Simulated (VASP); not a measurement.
# Pt (Fm-3m) in VASP: elastic constants with LDA

Aim: the elastic constants of Pt with LDA.

All numbers are computed with VASP 6.6.1; they aren't measurements. Logs are shortened: lines on timing, memory, paths and dates and some standing lists are left out, and cuts for length are marked.

### 1 The cell of the first run

The structure is cubic, space group Fm-3m (No. 225). Conventional cell: a = 3.943 Å, b = 3.943 Å, c = 3.943 Å, α = 90.00°, β = 90.00°, γ = 90.00°. Within 3.7 Å of Pt (site symmetry m-3m) lie 12 Pt at 2.79 Å.

### 2 Elastic constants, LDA

Input file INCAR:

```
ALGO = Normal
EDIFF = 1E-8
ENCUT = 600
IBRION = 6
ISIF = 3
ISMEAR = -1
LASPH = T
LCHARG = F
LREAL = F
LWAVE = F
NBANDS = 11
NELM = 100
NFREE = 2
NSW = 1
POTIM = 0.015
PREC = Accurate
SIGMA = 0.15
```

Input file KPOINTS:

```
k-points
0
Gamma
  18 18 18
```

Input file POSCAR:

```
Pt
1.0
    0.0000000000      1.9715751800      1.9715751800
    1.9715751800      0.0000000000      1.9715751800
    1.9715751800      1.9715751800      0.0000000000
Pt
1
Direct
    0.0000000000      0.0000000000      0.0000000000
```

Potentials or basis: VASP PAW LDA potentials, release 64 (Pt).

The run is started by

```bash
$ cat potpaw_LDA.64/Pt/POTCAR > POTCAR
$ mpirun -np 1 vasp_std > vasp.out
```

OUTCAR:

```text
EDIFF = 1E-8
   ENCUT = 600
   IBRION = 6
   ISIF = 3
   ISMEAR = -1
   LASPH = T
   LREAL = F
   NELM = 100
   NFREE = 2
   NSW = 1
   POTIM = 0.015
   PREC = Accurate

 ion  position               nearest neighbor table
   1  0.000  0.000  0.000-

  LATTYP: Found a face centered cubic cell.
 ALAT       =     3.9431503600

  Lattice vectors:

 A1 = (   0.0000000000,   1.9715751800,   1.9715751800)
 A2 = (   1.9715751800,   0.0000000000,   1.9715751800)
 A3 = (   1.9715751800,   1.9715751800,   0.0000000000)

Analysis of symmetry for initial positions (statically):
=====================================================================
 Subroutine PRICEL returns:
 Original cell was already a primitive cell.

 Routine SETGRP: Setting up the symmetry group for a
 face centered cubic supercell.

 Subroutine GETGRP returns: Found 48 space group operations
 (whereof 48 operations were pure point group operations)
 out of a pool of 48 trial point group operations.

The static configuration has the point symmetry O_h .

Analysis of symmetry for dynamics (positions and initial velocities):
=====================================================================
 Subroutine PRICEL returns:
 Original cell was already a primitive cell.

 Routine SETGRP: Setting up the symmetry group for a
 face centered cubic supercell.

 Subroutine GETGRP returns: Found 48 space group operations
 (whereof 48 operations were pure point group operations)
 out of a pool of 48 trial point group operations.

The dynamic configuration has the point symmetry O_h .

 Subroutine INISYM returns: Found 48 space group operations
 (whereof 48 operations are pure point group operations),
 and found     1 'primitive' translations

----------------------------------------------------------------------------------------

                                     Primitive cell

  volume of cell :      15.3275

  direct lattice vectors                    reciprocal lattice vectors
     0.000000000  1.971575180  1.971575180    -0.253604329  0.253604329  0.253604329
     1.971575180  0.000000000  1.971575180     0.253604329 -0.253604329  0.253604329
     1.971575180  1.971575180  0.000000000     0.253604329  0.253604329 -0.253604329

  length of vectors
     2.788228359  2.788228359  2.788228359     0.439255582  0.439255582  0.439255582

  position of ions in fractional coordinates (direct lattice)
     0.000000000  0.000000000  0.000000000

  ion indices of the primitive-cell ions
   primitive index   ion index
                 1           1

----------------------------------------------------------------------------------------

 KPOINTS: k-points

Automatic generation of k-mesh.
 Grid dimensions read from file:
 generate k-points for:   18   18   18

 Generating k-lattice:

  Cartesian coordinates                     Fractional coordinates (reciprocal lattice)
    -0.014089129  0.014089129  0.014089129     0.055555556  0.000000000  0.000000000
     0.014089129 -0.014089129  0.014089129     0.000000000  0.055555556  0.000000000
     0.014089129  0.014089129 -0.014089129     0.000000000  0.000000000  0.055555556

  Length of vectors
     0.024403088  0.024403088  0.024403088

  Shift w.r.t. Gamma in fractional coordinates (k-lattice)
     0.000000000  0.000000000  0.000000000

 Subroutine IBZKPT returns following result:
[... 95 lines left out ...]
  free energy    TOTEN  =        -7.55074590 eV

  energy without entropy =       -7.43760366  energy(sigma->0) =       -7.49417478

------------------------ aborting loop because EDIFF is reached ----------------------------------------

  FORCE on cell =-STRESS in cart. coord.  units (eV):
  Direction    XX          YY          ZZ          XY          YZ          ZX
  --------------------------------------------------------------------------------------
  -------------------------------------------------------------------------------------
  Total       -0.8575239     -0.8575239     -0.8575239     -0.0000000      0.0000000     -0.0000000
  in kB      -89.6368879    -89.6368879    -89.6368879     -0.0000000      0.0000000     -0.0000000
  external PRESSURE =     -89.6368879 kB  Pullay stress =       0.0000000 kB
[... 86 lines left out ...]
  FREE ENERGIE OF THE ION-ELECTRON SYSTEM (eV)
  ---------------------------------------------------
  free  energy   TOTEN  =        -7.5600297984 eV

  energy  without entropy=       -7.4488557775  energy(sigma->0) =       -7.50444279

[... ionic steps 4 to 12 ...]

--------------------------------------- Ionic step       13  -------------------------------------------

 number of electron      10.0000001 magnetization

------------------------ aborting loop because EDIFF is reached ----------------------------------------
[... 65 lines left out ...]
--------------------------------------- Ionic step       15  -------------------------------------------

 number of electron      10.0000000 magnetization

 Free energy of the ion-electron system (eV)
  ---------------------------------------------------
  ext. energy  EPLUGINS =         0.00000000
  ---------------------------------------------------
  free energy    TOTEN  =        -7.55074585 eV

  energy without entropy =       -7.43760362  energy(sigma->0) =       -7.49417474

 E-fermi :  10.8460     XC(G=0): -13.5937

 val. band max:       10.8459256125   @ k =  -0.4444   0.2778   0.0556
 cond. band min:      10.8475276110   @ k =   0.4444   0.1111   0.0000
 fundamental gap:      0.0016019985
 Fermi energy:        10.8459976136

 k-point     1 :       0.0000    0.0000    0.0000
  band No.  band energies     occupation
      1       0.7604      2.00000
      2       7.1071      2.00000
      3       7.1071      2.00000
      4       7.1071      2.00000
      5       9.2394      1.99996
      6       9.2394      1.99996
      7      25.4958      0.00000
      8      30.3208      0.00000
      9      30.3208      0.00000
     10      30.3208      0.00000
     11      35.7142      0.00000
[... 309 lines left out ...]
 k-point    24 :      -0.2222    0.0556    0.0000
  band No.  band energies     occupation
      1       2.7800      2.00000
      2       6.6318      2.00000
      3       7.4985      2.00000
      4       7.5636      2.00000
      5       9.0460      1.99999
      6       9.7120      1.99896
      7      24.4088      0.00000
      8      27.3368      0.00000
      9      31.6731      0.00000
     10      33.1348      0.00000
     11      34.3668      0.00000

 [... further k-points ...]

------------------------ aborting loop because EDIFF is reached ----------------------------------------

  FORCE on cell =-STRESS in cart. coord.  units (eV):
  Direction    XX          YY          ZZ          XY          YZ          ZX
  --------------------------------------------------------------------------------------
  -------------------------------------------------------------------------------------
  Total       -0.8575250     -0.8575250     -0.8575250      0.0000000      0.0000000      0.0000000
  in kB      -89.6370049    -89.6370049    -89.6370049      0.0000000      0.0000000      0.0000000
  external PRESSURE =     -89.6370049 kB  Pullay stress =       0.0000000 kB
[... 16 lines left out ...]
  FREE ENERGIE OF THE ION-ELECTRON SYSTEM (eV)
  ---------------------------------------------------
  free  energy   TOTEN  =        -7.5507458478 eV

  energy  without entropy=       -7.4376036241  energy(sigma->0) =       -7.49417474

 INTERNAL STRAIN TENSORS FROM STRAINED CELLS
 ============================================

 INTERNAL STRAIN TENSOR FOR ION    1 for displacements in x,y,z  (eV/Angst):
          X           Y           Z          XY          YZ          ZX
  --------------------------------------------------------------------------------
  x     0.00000     0.00000    -0.00000     0.00000     0.00000    -0.00000
  y     0.00000     0.00000     0.00000     0.00000     0.00000     0.00000
  z     0.00000    -0.00000     0.00000     0.00000     0.00000     0.00000

 INTERNAL STRAIN TENSORS FROM DISPLACED ATOMS
 ============================================

 INTERNAL STRAIN TENSOR FOR ION    1 for displacements in x,y,z  (eV/Angst):
          X           Y           Z          XY          YZ          ZX
  --------------------------------------------------------------------------------
  x     0.00000     0.00000     0.00000     0.00000     0.00000     0.00000
  y     0.00000     0.00000     0.00000     0.00000     0.00000     0.00000
  z     0.00000     0.00000     0.00000     0.00000     0.00000     0.00000

 Eigenvectors and eigenvalues of the dynamical matrix
 ----------------------------------------------------

   1 f/i=    0.000000 THz     0.000000 2PiTHz    0.000000 cm-1     0.000000 meV
             X         Y         Z           dx          dy          dz
      0.000000  0.000000  0.000000     0.733197    0.680017    0.000000

   2 f/i=    0.000000 THz     0.000000 2PiTHz    0.000000 cm-1     0.000000 meV
             X         Y         Z           dx          dy          dz
      0.000000  0.000000  0.000000    -0.680017    0.733197    0.000000

   3 f/i=    0.000000 THz     0.000000 2PiTHz    0.000000 cm-1     0.000000 meV
             X         Y         Z           dx          dy          dz
      0.000000  0.000000  0.000000     0.000000    0.000000    1.000000

--------------------------------------------------------------------------------------------------------

 ELASTIC MODULI CONTR FROM IONIC RELAXATION (kBar)
 Direction    XX          YY          ZZ          XY          YZ          ZX
 --------------------------------------------------------------------------------
 XX           0.0000      0.0000      0.0000      0.0000      0.0000      0.0000
 YY           0.0000      0.0000      0.0000      0.0000      0.0000      0.0000
 ZZ           0.0000      0.0000      0.0000      0.0000      0.0000      0.0000
 XY           0.0000      0.0000      0.0000      0.0000      0.0000      0.0000
 YZ           0.0000      0.0000      0.0000      0.0000      0.0000      0.0000
 ZX           0.0000      0.0000      0.0000      0.0000      0.0000      0.0000
 --------------------------------------------------------------------------------

 TOTAL ELASTIC MODULI (kBar)
 Direction    XX          YY          ZZ          XY          YZ          ZX
 --------------------------------------------------------------------------------
 XX        3303.2508   2280.0896   2280.0896      0.0000     -0.0000      0.0000
 YY        2280.0896   3303.2508   2280.0896      0.0000      0.0000      0.0000
 ZZ        2280.0896   2280.0896   3303.2508     -0.0000     -0.0000     -0.0000
 XY           0.0000      0.0000     -0.0000    813.7540     -0.0000      0.0000
 YZ          -0.0000      0.0000     -0.0000     -0.0000    813.7540      0.0000
 ZX           0.0000      0.0000     -0.0000      0.0000      0.0000    813.7540
 --------------------------------------------------------------------------------
```

Wall time 13 min (1 thread of AMD EPYC 9R45 (Zen 5), shared host); peak memory 0.6 GiB.

What came out:

```
Elastic constants C11, C12, C44 : 321, 219, 81 GPa
Voigt bulk modulus              : 253 GPa
```

Elastic tensor in Voigt notation (GPa, in the Cartesian axes of the cell as first typed):
```
321 219 219   0   0   0
219 321 219   0   0   0
219 219 321   0   0   0
  0   0   0  81   0   0
  0   0   0   0  81   0
  0   0   0   0   0  81
```

Clamped-ion elastic tensor (GPa):
```
321 219 219   0   0   0
219 321 219   0   0   0
219 219 321   0   0   0
  0   0   0  81   0   0
  0   0   0   0  81   0
  0   0   0   0   0  81
```

On the elastic constants: the cell is under a tension of 9.0 GPa (a pressure of −9.0 GPa), the mean of the first three numbers on the first "in kB" line of OUTCAR. VASP's IBRION = 6 tables leave the pressure out of the nine constants of the upper-left block (C11, C12, …, C33). This is a convention, and it matters only for a stressed cell: the moduli and the test of stability need the slopes of stress against strain, which include it. So 9.0 GPa was taken from those nine, and the others, such as C44, are unchanged. That makes C11 321 GPa in place of 330, and the Voigt bulk modulus 253 GPa in place of 262. The table in the OUTCAR excerpt is as VASP printed it.

Caveat: the cell is under stress, which shifts elastic constants; spin-orbit coupling is left out, which moves the levels of the heavy elements.
